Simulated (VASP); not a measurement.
# Mg62InO64 (a cell with a defect) in VASP: a series of runs

The runs below take Mg62InO64 (a cell with a defect) through single point, with PBE.

Everything below comes from runs of VASP 6.6.1. Logs are shortened: lines on timing, memory, paths and dates and some standing lists are left out, and cuts for length are marked.

## 1. The cell of the first run

The cell holds a defect, 127 atoms: a = 12.033 Å, b = 12.033 Å, c = 12.033 Å, α = 60.00°, β = 60.00°, γ = 60.00°.

## 2. Single point, PBE

Input file INCAR:

```
SYSTEM = Mg62InO64
ALGO     = Normal         ! electronic algorithm
EDIFF    = 1E-6           ! SCF threshold, eV
ENCUT    = 520            ! plane-wave cutoff, eV
GGA      = PE             ! functional
GGA_COMPAT= .False.      
ISIF     = 2              ! what is computed and relaxed
ISMEAR   = -1             ! smearing method
LASPH    = .True.         ! aspherical terms in the spheres
LCHARG   = .False.        ! write CHGCAR
LREAL    = Auto         
LWAVE    = .False.        ! write WAVECAR
NBANDS   = 330            ! bands
NELECT   = 522.0        
NELM     = 120            ! most SCF steps
PREC     = Accurate       ! precision mode
SIGMA    = 0.01           ! smearing width, eV
```

Input file KPOINTS:

```
k-points
0
Gamma
  1 1 1
  0 0 0
```

Input file POSCAR:

```
Mg62InO64
1.0
    0.0000000000      8.5087624600      8.5087624600
    8.5087624600      0.0000000000      8.5087624600
    8.5087624600      8.5087624600      0.0000000000
Mg O In
62 64 1
Direct
    0.0002502714     -0.0000086382      0.0001329806
   -0.0016902576      0.0013650634      0.2505785077
   -0.0033044758      0.0038049011      0.4999413275
    0.0003301890      0.0001226383      0.7496920416
   -0.0016789163      0.2504231973      0.0015140275
   -0.0025062987      0.2518292772      0.2519868794
[... 119 lines left out ...]
    0.8760316245      0.8745355197      0.8746846601
    0.4177716815      0.5009091534      0.5012332898
```

Potentials or basis: VASP PAW PBE potentials, release 64 (Mg, O, In_d).

The run is started by

```bash
> cat potpaw_PBE.64/Mg/POTCAR potpaw_PBE.64/O/POTCAR potpaw_PBE.64/In_d/POTCAR > POTCAR
> mpirun -np 1 vasp_gam > vasp.out
```

OUTCAR:

```text
SYSTEM = Mg62InO64
   EDIFF = 1E-6
   ENCUT = 520
   GGA = PE
   ISIF = 2
   ISMEAR = -1
   LASPH = .True.
   LREAL = Auto
   NELECT = 522.0
   NELM = 120
   PREC = Accurate

 ion  position               nearest neighbor table
   1  0.000  1.000  0.000-  66 2.09  75 2.09 114 2.12 123 2.12 111 2.14  78 2.14   8 3.00  14 3.00
                            47 3.01  17 3.01   5 3.01   2 3.01  20 3.01  28 3.01  51 3.01   4 3.01
   2  0.998  0.001  0.251-  76 2.10 124 2.12 111 2.12  63 2.12 112 2.14  75 2.14  29 2.97  49 2.98
                            52 2.99  48 3.00   5 3.00   3 3.01   1 3.01  18 3.02   6 3.02  14 3.02
   3  0.997  0.004  0.500- 113 2.10 112 2.12  76 2.12 125 2.13  64 2.13  77 2.15  30 2.91  50 2.97
                            49 2.98   6 2.98   4 3.01   2 3.01   7 3.01  53 3.03  16 3.03  18 3.04
   4  0.000  0.000  0.750-  77 2.10  65 2.11 113 2.12  78 2.13 126 2.13 114 2.13   8 2.99  20 3.00
                            54 3.00  50 3.00  31 3.00  19 3.00   3 3.01   7 3.01  47 3.01   1 3.01
   5  0.998  0.250  0.002-  70 2.10 118 2.12 111 2.12  63 2.12 115 2.14  66 2.14  24 2.97  55 2.98
                            52 2.99  51 3.00   2 3.00   9 3.01   1 3.01  21 3.02   6 3.02   8 3.02
   6  0.997  0.252  0.252- 116 2.11 115 2.12 112 2.12  67 2.12  64 2.12  63 2.13   9 2.98   3 2.98
                            52 3.01  10 3.01   7 3.01   2 3.02   5 3.02  18 3.02  21 3.02  22 3.03
   7  0.999  0.252  0.502- 117 2.10  65 2.13  64 2.13  68 2.13 113 2.14 116 2.15   8 2.98  54 2.99
                            19 3.00  10 3.00  22 3.01   4 3.01   3 3.01   6 3.01  57 3.02  11 3.03
   8  0.999  0.249  0.751-  69 2.00 114 2.12 117 2.13  65 2.13 118 2.13  66 2.15  24 2.94  54 2.98
                            58 2.98   7 2.98   4 2.99  51 3.00   1 3.00  12 3.01  23 3.01  11 3.02
   9  0.997  0.500  0.004- 119 2.10 115 2.12  70 2.12 122 2.13  67 2.13  74 2.15  27 2.91  59 2.98
                            55 2.98   6 2.98   5 3.01  13 3.01  10 3.01  56 3.03  16 3.03  21 3.03
  10  0.999  0.501  0.252- 120 2.10  71 2.13  67 2.13  68 2.13 119 2.14 116 2.15  14 2.98  60 2.99
                            25 3.00   7 3.00  22 3.01  13 3.01   9 3.01   6 3.01  57 3.02  11 3.03
  11  0.007  0.500  0.500-  69 2.10  72 2.10 121 2.11  68 2.11 117 2.20 120 2.20  23 2.92  12 2.92
                            26 2.92  15 2.92   8 3.02  14 3.02   7 3.03  10 3.03  58 3.03  61 3.03
  12  0.010  0.498  0.742-  69 2.05 121 2.13  73 2.13  70 2.14 122 2.19 118 2.21  11 2.92  24 2.92
                            27 2.92  15 2.94   8 3.01  16 3.02   5 3.05  62 3.05  58 3.06  55 3.07
  13  0.000  0.750  0.000-  74 2.10  71 2.11 119 2.12  78 2.13 126 2.13 123 2.13  14 2.99  28 3.00
                            60 3.00  59 3.00  31 3.00  25 3.00   9 3.01  10 3.01  47 3.01   1 3.01
  14  0.999  0.751  0.249-  72 2.01 123 2.12 120 2.13  71 2.13 124 2.13  75 2.15  29 2.94  60 2.98
                            61 2.98  10 2.98  13 2.99  48 3.00   1 3.00  15 3.01  26 3.01  11 3.02
  15  0.010  0.742  0.498-  72 2.05 121 2.13  73 2.13  76 2.14 125 2.19 124 2.21  11 2.92  29 2.92
                            30 2.92  12 2.94  14 3.01  16 3.02   2 3.05  62 3.05  61 3.06  49 3.07
[... 156 lines left out ...]
 125  0.877  0.874  0.624-  49 2.11  16 2.12  62 2.12  50 2.12   3 2.13  15 2.19
 126  0.876  0.875  0.875-  50 2.12  59 2.12   4 2.13  13 2.13  16 2.13  47 2.13
 127  0.418  0.501  0.501-  85 1.96  88 1.96  89 2.25 100 2.28  27 2.79  30 2.79  38 2.80  41 2.81
                            73 2.89  84 2.93 101 2.98 104 2.98  39 3.25  44 3.26  42 3.53  45 3.53

  LATTYP: Found a face centered cubic cell.
 ALAT       =    17.0175249200

  Lattice vectors:

 A1 = (   0.0000000000,   8.5087624600,   8.5087624600)
 A2 = (   8.5087624600,   0.0000000000,   8.5087624600)
 A3 = (   8.5087624600,   8.5087624600,   0.0000000000)

Analysis of symmetry for initial positions (statically):
=====================================================================
 Subroutine PRICEL returns:
 Original cell was already a primitive cell.

 Routine SETGRP: Setting up the symmetry group for a
 face centered cubic supercell.

 Subroutine GETGRP returns: Found  1 space group operations
 (whereof  1 operations were pure point group operations)
 out of a pool of 48 trial point group operations.

The static configuration has the point symmetry C_1 .

Analysis of symmetry for dynamics (positions and initial velocities):
=====================================================================
 Subroutine PRICEL returns:
 Original cell was already a primitive cell.

 Routine SETGRP: Setting up the symmetry group for a
 face centered cubic supercell.

 Subroutine GETGRP returns: Found  1 space group operations
 (whereof  1 operations were pure point group operations)
 out of a pool of 48 trial point group operations.

The dynamic configuration has the point symmetry C_1 .

 Subroutine INISYM returns: Found  1 space group operations
 (whereof  1 operations are pure point group operations),
 and found     1 'primitive' translations

----------------------------------------------------------------------------------------

                                     Primitive cell

  volume of cell :    1232.0524

  direct lattice vectors                    reciprocal lattice vectors
     0.000000000  8.508762460  8.508762460    -0.058762952  0.058762952  0.058762952
     8.508762460  0.000000000  8.508762460     0.058762952 -0.058762952  0.058762952
     8.508762460  8.508762460  0.000000000     0.058762952  0.058762952 -0.058762952

  length of vectors
    12.033207270 12.033207270 12.033207270     0.101780418  0.101780418  0.101780418

  position of ions in fractional coordinates (direct lattice)
     0.000250271  0.999991362  0.000132981
     0.998309742  0.001365063  0.250578508
     0.996695524  0.003804901  0.499941327
     0.000330189  0.000122638  0.749692042
     0.998321084  0.250423197  0.001514028
     0.997493701  0.251829277  0.251986879
[... 119 lines left out ...]
     0.876031625  0.874535520  0.874684660
     0.417771681  0.500909153  0.501233290

  ion indices of the primitive-cell ions
   primitive index   ion index
                 1           1
                 2           2
                 3           3
                 4           4
                 5           5
                 6           6
[... 24 lines left out ...]
                31          31
                32          32
   k-points           NKPTS =      1   k-points in BZ     NKDIM =      1   number of bands    NBANDS=    330
   number of dos      NEDOS =    301   number of ions     NIONS =    127
   total plane-waves  NPLWV = 729000
   dimension x,y,z NGX =    90 NGY =   90 NGZ =   90
   dimension x,y,z NGXF=   180 NGYF=  180 NGZF=  180
   ions per type =              62  64   1
   NGX,Y,Z   is equivalent  to a cutoff of  12.43, 12.43, 12.43 a.u.
   NGXF,Y,Z  is equivalent  to a cutoff of  24.87, 24.87, 24.87 a.u.
 SYSTEM =  Mg62InO64
   PREC   = accura    normal or accurate (medium, high low for compatibility)
   ISTART =      0    job   : 0-new  1-cont  2-samecut
   ICHARG =      2    charge: 1-file 2-atom 10-const
   ISPIN  =      1    spin polarized calculation?
   LNONCOLLINEAR =      F non collinear calculations
   LSORBIT =      F    spin-orbit coupling
   LASPH  =      T    aspherical Exc in radial PAW
   ENCUT  =  520.0 eV  38.22 Ry    6.18 a.u.  22.37 22.37 22.37*2*pi/ulx,y,z
   NELM   =    120;   NELMIN=  2; NELMDL= -5     # of ELM steps
   EDIFF  = 0.1E-05   stopping-criterion for ELM
   LREAL  =      T    real-space projection
   EDIFFG = 0.1E-04   stopping-criterion for IOM
   NSW    =      0    number of steps for IOM
   IBRION =     -1    ionic relax: 0-MD 1-quasi-New 2-CG
   NFREE  =      0    steps in history (QN), initial steepest desc. (CG)
   ISIF   =      2    stress and relaxation
   ISYM   =      2    0-nonsym 1-usesym 2-fastsym
   POTIM  = 0.5000    time-step for ionic-motion
   TEBEG  =    0.0;   TEEND  =   0.0 temperature during run
   PSTRESS=    0.0 pullay stress
   NELECT =     522.0000    total number of electrons
   NUPDOWN=      -1.0000    fix difference up-down
   EMIN   =  10.00;   EMAX   =-10.00  energy-range for DOS
   EFERMI =   0.00;   METHOD = LEGACY
   ISMEAR =    -1;   SIGMA  =   0.01  broadening in eV -4-tet -1-fermi 0-gaus
   EFERMI_NEDOS =   21; number of points for ismear=-14 and -15
   IALGO  =     38    algorithm
   IMIX   =      4    mixing-type and parameters
     AMIX     =   0.40;   BMIX     =  1.00
     AMIX_MAG =   1.60;   BMIX_MAG =  1.00
  volume/ion in A,a.u.               =       9.70        65.47
  Fermi-wavevector in a.u.,A,eV,Ry     =   1.229576  2.323561 20.570055  1.511856
  Thomas-Fermi vector in A             =   2.364458
   LORBIT       =      0    0 simple, 1 ext, 2 COOP (PROOUT), +10 PAW based schemes
   GGA     = PE    functional components
   LHFCALC =     F    Hartree Fock is set to
   AEXX    =    0.0000 exact exchange contribution
   IVDW    =     0    specifies the selected vdW correction
   LEPSILON=     F    determine dielectric tensor
   LRPA    =     F    only Hartree local field effects (RPA)
 non-spin polarized calculation
  energy-cutoff  :      520.00
  volume of cell :     1232.05
 maximum number of plane-waves:     16612
 NGX is ok and might be reduce to    90
   NGX = 45   NGY = 45   NGZ = 45

 number of electron     521.9999953 magnetization

 Free energy of the ion-electron system (eV)
  ---------------------------------------------------
  ext. energy  EPLUGINS =         0.00000000
  ---------------------------------------------------
  free energy    TOTEN  =      -747.13634096 eV

  energy without entropy =     -747.13634096  energy(sigma->0) =     -747.13634096

 E-fermi :   3.4715     XC(G=0): -10.9348

 val. band max:        3.1961459607   @ k =   0.0000   0.0000   0.0000
 cond. band min:       6.9629842325   @ k =   0.0000   0.0000   0.0000
 fundamental gap:      3.7668382718
 Fermi energy:         3.4715498780

 k-point     1 :       0.0000    0.0000    0.0000
  band No.  band energies     occupation
      1     -14.5377      2.00000
      2     -14.0630      2.00000
      3     -14.0565      2.00000
      4     -13.6947      2.00000
      5     -13.6343      2.00000
      6     -13.5803      2.00000
[... 265 lines left out ...]
    272      10.3063      0.00000
    273      10.3991      0.00000
 [bands above 273 left out]

------------------------ aborting loop because EDIFF is reached ----------------------------------------

  FORCE on cell =-STRESS in cart. coord.  units (eV):
  Direction    XX          YY          ZZ          XY          YZ          ZX
  --------------------------------------------------------------------------------------
  -------------------------------------------------------------------------------------
  Total        8.8196090     12.7323161     12.7606424      0.1130901     -8.0827756      0.1154491
  in kB       11.4691365     16.5572727     16.5941086      0.1470639    -10.5109485      0.1501316
  external PRESSURE =      14.8735059 kB  Pullay stress =       0.0000000 kB

 VOLUME and BASIS-vectors are now :
 -----------------------------------------------------------------------------
  energy-cutoff  :      520.00
  volume of cell :     1232.05
      direct lattice vectors                 reciprocal lattice vectors
     0.000000000  8.508762460  8.508762460    -0.058762952  0.058762952  0.058762952
     8.508762460  0.000000000  8.508762460     0.058762952 -0.058762952  0.058762952
     8.508762460  8.508762460  0.000000000     0.058762952  0.058762952 -0.058762952

 POSITION                                       TOTAL-FORCE (eV/Angst)
 -----------------------------------------------------------------------------------
      8.50982      0.00326      8.51082        -0.002152      0.005695      0.004416
      2.14373     10.62649      8.50600        -0.012038      0.009237     -0.010209
      4.28626     12.73453      8.51302        -0.018451      0.014970     -0.007274
      6.38000      6.38176      0.00385        -0.008143     -0.002473      0.002564
      2.14367      8.50736     10.62527        -0.012983     -0.008557      0.005679
      4.28685     10.63153     10.63019        -0.009993      0.005674      0.002905
[... 119 lines left out ...]
     14.88370     14.89643     14.89516         0.000602     -0.002487     -0.002076
      8.52699      7.81960      7.81684        -0.098331      1.060375      1.083250
 -----------------------------------------------------------------------------------
    total drift:                               -0.008657      0.002284     -0.011298

  FREE ENERGIE OF THE ION-ELECTRON SYSTEM (eV)
  ---------------------------------------------------
  free  energy   TOTEN  =      -747.1363409603 eV

  energy  without entropy=     -747.1363409603  energy(sigma->0) =     -747.13634096
```

Wall time 40 min (1 thread of AMD EPYC 7R13, shared host); peak memory 1.3 GiB.

Results:

- Free energy: -747.1363 eV
- Largest force: 1.519 eV/Å

Caveat: the k points lie up to 0.64 Å⁻¹ apart; the cell carries a net charge on a neutralising background, which shifts energy and pressure; the cell is charged against a uniform background, so pressure and absolute levels hang on convention; spin-orbit coupling is left out, which moves the levels of the heavy elements.

## 3. Single point, PBE

Changes to INCAR since step 2:

```diff
@@ -9,4 +9,6 @@
 LASPH    = .True.         ! aspherical terms in the spheres
-LCHARG   = .False.        ! write CHGCAR
+LCHARG   = .True.         ! write CHGCAR
+LELF     = .True.         ! ELF
 LREAL    = Auto         
+LVHAR    = .True.       
 LWAVE    = .False.        ! write WAVECAR
```

KPOINTS is that of step 2.

Input file POSCAR:

```
Mg62InO64
1.0
    0.0000000000      8.5087624600      8.5087624600
    8.5087624600      0.0000000000      8.5087624600
    8.5087624600      8.5087624600      0.0000000000
Mg O In
62 64 1
Direct
   -0.0002115466     -0.0000615836      0.0001363300
   -0.0003476416      0.0006818853      0.2505161015
   -0.0008196844      0.0011853075      0.5001175576
   -0.0002558539      0.0001685321      0.7496045435
   -0.0003490519      0.2503252394      0.0008761556
   -0.0017209906      0.2505890263      0.2507871750
[... 119 lines left out ...]
    0.8748494314      0.8751661637      0.8753625495
    0.2592319988      0.4999376255      0.5001313082
```

Potentials or basis: VASP PAW PBE potentials, release 64 (Mg, O, In_d).

The run is started by

```bash
> cat potpaw_PBE.64/Mg/POTCAR potpaw_PBE.64/O/POTCAR potpaw_PBE.64/In_d/POTCAR > POTCAR
> mpirun -np 1 vasp_gam > vasp.out
```

Wall time 19 min (1 thread of Intel Xeon 8259CL, shared host); peak memory 1.3 GiB.

It converged, with:

```
Free energy   : -748.7090 eV
Largest force : 0.054 eV/Å
```

Forces in eV/Å, atoms in the order of the input:
```
Mg   0.000  0.000  0.001
Mg   0.004  0.002 -0.001
Mg   0.003  0.000 -0.001
Mg  -0.004 -0.003  0.000
Mg   0.003  0.000  0.002
Mg   0.004 -0.001 -0.001
Mg  -0.001 -0.004 -0.002
Mg   0.000 -0.003 -0.001
Mg   0.002 -0.001  0.000
Mg  -0.001 -0.002 -0.004
Mg   0.000 -0.001  0.000
Mg   0.006 -0.001  0.000
Mg  -0.004  0.000 -0.002
Mg   0.001  0.001 -0.003
Mg   0.006 -0.001 -0.001
Mg  -0.002 -0.002 -0.001
Mg   0.000  0.002  0.003
Mg   0.000  0.004  0.002
Mg  -0.005  0.000  0.000
Mg  -0.003  0.000  0.002
Mg   0.000  0.002  0.005
Mg  -0.002  0.001  0.001
Mg  -0.006  0.000  0.000
Mg   0.000  0.005 -0.003
Mg  -0.004  0.000  0.000
Mg  -0.006 -0.001  0.000
Mg   0.000  0.008  0.006
Mg  -0.003  0.002  0.000
Mg   0.000 -0.003  0.006
Mg   0.001  0.006  0.009
Mg  -0.004 -0.001 -0.001
Mg   0.000  0.000  0.001
Mg   0.000 -0.001 -0.003
Mg  -0.003 -0.001 -0.001
Mg   0.000  0.002  0.005
Mg   0.000 -0.003 -0.002
Mg   0.002 -0.002 -0.001
Mg  -0.002  0.009  0.007
Mg   0.000  0.001  0.006
Mg  -0.002 -0.001 -0.001
Mg   0.000  0.006  0.008
Mg  -0.006 -0.007 -0.001
Mg   0.000  0.004  0.002
Mg   0.000  0.006  0.002
Mg  -0.006 -0.001 -0.006
Mg  -0.003 -0.001 -0.001
Mg   0.000 -0.003 -0.003
Mg   0.004  0.000 -0.002
Mg   0.005  0.000  0.000
Mg   0.000 -0.003 -0.001
Mg   0.004 -0.003 -0.001
Mg   0.004 -0.001 -0.001
Mg   0.007 -0.006 -0.001
Mg   0.000 -0.005 -0.001
Mg   0.004  0.000  0.000
Mg   0.007 -0.001 -0.006
Mg   0.000 -0.006 -0.006
Mg   0.000 -0.004 -0.001
Mg   0.000 -0.001 -0.003
Mg   0.000 -0.001 -0.003
Mg   0.001 -0.002 -0.004
Mg   0.002  0.000  0.001
O   -0.003 -0.003 -0.005
O    0.001  0.000  0.005
O    0.003  0.002 -0.001
O    0.001 -0.001  0.001
O    0.001  0.004 -0.001
O   -0.003  0.002  0.002
O    0.000  0.000 -0.038
O   -0.003 -0.001  0.001
O    0.004 -0.001  0.001
O   -0.001 -0.038  0.000
O    0.044 -0.006 -0.006
O    0.004 -0.001  0.000
O    0.000  0.002 -0.001
O   -0.002  0.002  0.000
O    0.004  0.001 -0.001
O    0.001  0.000  0.000
O    0.005  0.001 -0.001
O    0.001 -0.005  0.000
O    0.004 -0.001  0.000
O    0.001 -0.001  0.001
O    0.000  0.002 -0.004
O   -0.044 -0.007 -0.006
O    0.000  0.050 -0.019
O    0.001  0.001 -0.005
O    0.003  0.000  0.000
O    0.001 -0.020  0.048
O    0.014  0.002  0.002
O    0.003  0.000  0.001
O    0.000  0.001  0.001
O    0.002 -0.005  0.003
O    0.003  0.001  0.000
O    0.004 -0.004 -0.004
O   -0.003  0.002  0.002
O   -0.003 -0.001 -0.002
O   -0.001  0.001 -0.005
O    0.001  0.000 -0.002
O   -0.004  0.000 -0.001
O   -0.015  0.001  0.002
O    0.001  0.013  0.003
O    0.000  0.003  0.001
O   -0.003 -0.005  0.002
O    0.000  0.002  0.013
O    0.004  0.004  0.004
O   -0.002  0.000  0.005
O    0.000 -0.001  0.001
O   -0.001  0.000  0.003
O   -0.001  0.004 -0.002
O   -0.005  0.001 -0.001
O    0.000  0.001  0.000
O   -0.003  0.000  0.001
O    0.000  0.003  0.001
O    0.000 -0.001  0.000
O   -0.003  0.001  0.000
O   -0.004  0.005  0.005
O   -0.001  0.005  0.001
O   -0.004  0.002 -0.001
O    0.001  0.000  0.002
O    0.000  0.001  0.004
O    0.003  0.002  0.003
O   -0.002 -0.005  0.000
O    0.000 -0.001 -0.003
O   -0.006 -0.001  0.002
O    0.000  0.001 -0.005
O    0.002  0.001  0.002
In  -0.001  0.001 -0.005
```

Levels at points of the mesh, in eV from the Fermi level:
| k point | band 258 | band 259 | band 260 | band 261 | band 262 | band 263 | band 264 | band 265 |
| --- | --- | --- | --- | --- | --- | --- | --- | --- |
| (0.00, 0.00, 0.00) | -0.43 | -0.34 | -0.28 | -0.28 | 3.73 | 5.07 | 6.20 | 6.28 |

Caveat: the k points lie up to 0.64 Å⁻¹ apart; the cell carries a net charge on a neutralising background, which shifts energy and pressure; the cell is charged against a uniform background, so pressure and absolute levels hang on convention; spin-orbit coupling is left out, which moves the levels of the heavy elements.
